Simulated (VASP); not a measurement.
# LaBe (Pm-3m) in VASP: single point with PBE

Aim: the single point of LaBe with PBE.

Everything below comes from runs of VASP 6.6.1. Logs are shortened: lines on timing, memory, paths and dates and some standing lists are left out, and cuts for length are marked.

## 1. The cell of the first run

Symmetry: Pm-3m, No. 221, cubic system. Conventional cell: a = 3.580 Å, b = 3.580 Å, c = 3.580 Å, α = 90.00°, β = 90.00°, γ = 90.00°. Within 4.1 Å of Be (site symmetry m-3m) lie 8 La at 3.10 Å and 6 Be at 3.58 Å. Within 4.1 Å of La (site symmetry m-3m) lie 8 Be at 3.10 Å and 6 La at 3.58 Å.

## 2. Single point, PBE

The input, INCAR:

```
SYSTEM = LaBe
ALGO     = Normal         ! electronic algorithm
EDIFF    = 1E-6           ! SCF threshold, eV
ENCUT    = 600            ! plane-wave cutoff, eV
GGA      = PE             ! functional
GGA_COMPAT= .False.      
ISIF     = 2              ! what is computed and relaxed
ISMEAR   = 0              ! smearing method
LASPH    = .True.         ! aspherical terms in the spheres
LCHARG   = .False.        ! write CHGCAR
LMAXMIX  = 6              ! l up to which the mixer works
LREAL    = .False.        ! projectors in reciprocal space
LWAVE    = .False.        ! write WAVECAR
NBANDS   = 14             ! bands
NELM     = 200            ! most SCF steps
PREC     = Accurate       ! precision mode
SIGMA    = 0.243          ! smearing width, eV
```

The input, KPOINTS:

```
k-points
0
Gamma
  9 9 9
  0 0 0
```

The input, POSCAR:

```
LaBe
1.0
    3.5803480000      0.0000000000      0.0000000000
    0.0000000000      3.5803480000      0.0000000000
    0.0000000000      0.0000000000      3.5803480000
Be La
1 1
Direct
    0.0000000000      0.0000000000      0.0000000000
    0.5000000000      0.5000000000      0.5000000000
```

Potentials or basis: VASP PAW PBE potentials, release 64 (Be, La).

Command:

```console
cat potpaw_PBE.64/Be/POTCAR potpaw_PBE.64/La/POTCAR > POTCAR
mpirun -np 1 vasp_std > vasp.out
```

OUTCAR:

```text
SYSTEM = LaBe
   EDIFF = 1E-6
   ENCUT = 600
   GGA = PE
   ISIF = 2
   ISMEAR = 0
   LASPH = .True.
   LREAL = .False.
   NELM = 200
   PREC = Accurate

 ion  position               nearest neighbor table
   1  0.000  0.000  0.000-
   2  0.500  0.500  0.500-

  LATTYP: Found a simple cubic cell.
 ALAT       =     3.5803480000

  Lattice vectors:

 A1 = (   3.5803480000,   0.0000000000,   0.0000000000)
 A2 = (   0.0000000000,   3.5803480000,   0.0000000000)
 A3 = (   0.0000000000,   0.0000000000,   3.5803480000)

Analysis of symmetry for initial positions (statically):
=====================================================================
 Subroutine PRICEL returns:
 Original cell was already a primitive cell.

 Routine SETGRP: Setting up the symmetry group for a
 simple cubic supercell.

 Subroutine GETGRP returns: Found 48 space group operations
 (whereof 48 operations were pure point group operations)
 out of a pool of 48 trial point group operations.

The static configuration has the point symmetry O_h .

Analysis of symmetry for dynamics (positions and initial velocities):
=====================================================================
 Subroutine PRICEL returns:
 Original cell was already a primitive cell.

 Routine SETGRP: Setting up the symmetry group for a
 simple cubic supercell.

 Subroutine GETGRP returns: Found 48 space group operations
 (whereof 48 operations were pure point group operations)
 out of a pool of 48 trial point group operations.

The dynamic configuration has the point symmetry O_h .

 Subroutine INISYM returns: Found 48 space group operations
 (whereof 48 operations are pure point group operations),
 and found     1 'primitive' translations

----------------------------------------------------------------------------------------

                                     Primitive cell

  volume of cell :      45.8961

  direct lattice vectors                    reciprocal lattice vectors
     3.580348000  0.000000000  0.000000000     0.279302459  0.000000000  0.000000000
     0.000000000  3.580348000  0.000000000     0.000000000  0.279302459  0.000000000
     0.000000000  0.000000000  3.580348000     0.000000000  0.000000000  0.279302459

  length of vectors
     3.580348000  3.580348000  3.580348000     0.279302459  0.279302459  0.279302459

  position of ions in fractional coordinates (direct lattice)
     0.000000000  0.000000000  0.000000000
     0.500000000  0.500000000  0.500000000

  ion indices of the primitive-cell ions
[... 86 lines left out ...]
   NELECT =      13.0000    total number of electrons
   NUPDOWN=      -1.0000    fix difference up-down
   EMIN   =  10.00;   EMAX   =-10.00  energy-range for DOS
   EFERMI =   0.00;   METHOD = LEGACY
   ISMEAR =     0;   SIGMA  =   0.24  broadening in eV -4-tet -1-fermi 0-gaus
   EFERMI_NEDOS =   21; number of points for ismear=-14 and -15
   IALGO  =     38    algorithm
   IMIX   =      4    mixing-type and parameters
     AMIX     =   0.40;   BMIX     =  1.00
     AMIX_MAG =   1.60;   BMIX_MAG =  1.00
  volume/ion in A,a.u.               =      22.95       154.86
  Fermi-wavevector in a.u.,A,eV,Ry     =   1.075138  2.031715 15.727257  1.155921
  Thomas-Fermi vector in A             =   2.210986
   LORBIT       =      0    0 simple, 1 ext, 2 COOP (PROOUT), +10 PAW based schemes
   GGA     = PE    functional components
   LHFCALC =     F    Hartree Fock is set to
   AEXX    =    0.0000 exact exchange contribution
   IVDW    =     0    specifies the selected vdW correction
   LEPSILON=     F    determine dielectric tensor
   LRPA    =     F    only Hartree local field effects (RPA)
 non-spin polarized calculation
 Gauss-broadening in eV      SIGMA  =   0.24
  energy-cutoff  :      600.00
  volume of cell :       45.90
 maximum number of plane-waves:      1551
 NGX is ok and might be reduce to    30

 number of electron      12.9999998 magnetization

 Free energy of the ion-electron system (eV)
  ---------------------------------------------------
  ext. energy  EPLUGINS =         0.00000000
  ---------------------------------------------------
  free energy    TOTEN  =        -8.19334183 eV

  energy without entropy =       -8.12838189  energy(sigma->0) =       -8.16086186

 E-fermi :   7.1951     XC(G=0):  -9.7938

 val. band max:        7.1810226005   @ k =   0.4444   0.4444   0.4444
 cond. band min:       7.2625042161   @ k =   0.3333   0.0000   0.0000
 fundamental gap:      0.0814816156
 Fermi energy:         7.1951321111

 k-point     1 :       0.0000    0.0000    0.0000
  band No.  band energies     occupation
      1     -25.2482      2.00000
      2      -8.4747      2.00000
      3      -8.4747      2.00000
      4      -8.4747      2.00000
      5       2.1083      2.00000
      6       6.6626      1.99806
      7       6.6626      1.99806
      8       9.2219      0.00000
      9       9.2219      0.00000
     10       9.2219      0.00000
     11       9.5700      0.00000
     12       9.5700      0.00000
     13       9.5700      0.00000
     14       9.9000      0.00000
[... 377 lines left out ...]
      1     -25.0432      2.00000
      2      -9.4464      2.00000
      3      -9.1798      2.00000
      4      -8.4030      2.00000
      5       4.0307      2.00000
      6       6.4610      1.99998
      7       7.1154      1.35737
      8       8.5329      0.00000
      9       9.1042      0.00000
     10       9.3947      0.00000
     11       9.5278      0.00000
     12       9.8149      0.00000
     13       9.8586      0.00000
     14      10.0085      0.00000

 [... further k-points ...]

------------------------ aborting loop because EDIFF is reached ----------------------------------------

  FORCE on cell =-STRESS in cart. coord.  units (eV):
  Direction    XX          YY          ZZ          XY          YZ          ZX
  --------------------------------------------------------------------------------------
  -------------------------------------------------------------------------------------
  Total        0.2720862      0.2720862      0.2720862      0.0000000      0.0000000     -0.0000000
  in kB        9.4982005      9.4982005      9.4982005      0.0000000      0.0000000     -0.0000000
  external PRESSURE =       9.4982005 kB  Pullay stress =       0.0000000 kB

 VOLUME and BASIS-vectors are now :
 -----------------------------------------------------------------------------
  energy-cutoff  :      600.00
  volume of cell :       45.90
      direct lattice vectors                 reciprocal lattice vectors
     3.580348000  0.000000000  0.000000000     0.279302459  0.000000000  0.000000000
     0.000000000  3.580348000  0.000000000     0.000000000  0.279302459  0.000000000
     0.000000000  0.000000000  3.580348000     0.000000000  0.000000000  0.279302459

 POSITION                                       TOTAL-FORCE (eV/Angst)
 -----------------------------------------------------------------------------------
      0.00000      0.00000      0.00000         0.000000      0.000000      0.000000
      1.79017      1.79017      1.79017         0.000000      0.000000      0.000000
 -----------------------------------------------------------------------------------
    total drift:                                0.000000      0.000000     -0.000000

  FREE ENERGIE OF THE ION-ELECTRON SYSTEM (eV)
  ---------------------------------------------------
  free  energy   TOTEN  =        -8.1933418252 eV

  energy  without entropy=       -8.1283818931  energy(sigma->0) =       -8.16086186
```

OSZICAR:

```text
N       E                     dE             d eps       ncg     rms          rms(c)
DAV:   1     0.110359596480E+03    0.11036E+03   -0.52382E+03   988   0.131E+03
DAV:   2     0.173854079572E+01   -0.10862E+03   -0.10103E+03  1242   0.193E+02
DAV:   3    -0.757598083970E+01   -0.93145E+01   -0.90344E+01  1340   0.877E+01
DAV:   4    -0.820646101701E+01   -0.63048E+00   -0.62391E+00  1896   0.157E+01
DAV:   5    -0.822537980445E+01   -0.18919E-01   -0.18905E-01  1400   0.282E+00    0.263E+00
DAV:   6    -0.819082032941E+01    0.34559E-01   -0.88933E-02  1682   0.179E+00    0.157E+00
DAV:   7    -0.818805908219E+01    0.27612E-02   -0.46056E-02  1312   0.150E+00    0.506E-01
DAV:   8    -0.819301936134E+01   -0.49603E-02   -0.19946E-02  1594   0.116E+00    0.187E-01
DAV:   9    -0.819336337189E+01   -0.34401E-03   -0.22511E-03  1688   0.371E-01    0.284E-02
DAV:  10    -0.819333932978E+01    0.24042E-04   -0.16341E-04  1582   0.857E-02    0.251E-02
DAV:  11    -0.819334213860E+01   -0.28088E-05   -0.16484E-05  1724   0.515E-02    0.611E-03
DAV:  12    -0.819334182518E+01    0.31342E-06   -0.42567E-06  1752   0.247E-02
   1 F= -.81933418E+01 E0= -.81608619E+01  d E =-.649599E-01
```

It took 25 s on 1 thread of Intel Xeon 8481C, shared host; peak memory 0.2 GiB.

Results:

```yaml
Free_energy: -8.1933 eV
Pressure: 0.9 GPa
Band_gap_on_the_k_mesh: zero (an odd number of electrons rules out a gap without spin polarisation)
```

Caveat: spin-orbit coupling is left out, which moves the levels of the heavy elements.

The gap in the log of VASP goes by the Fermi energy; the results here count the filled bands.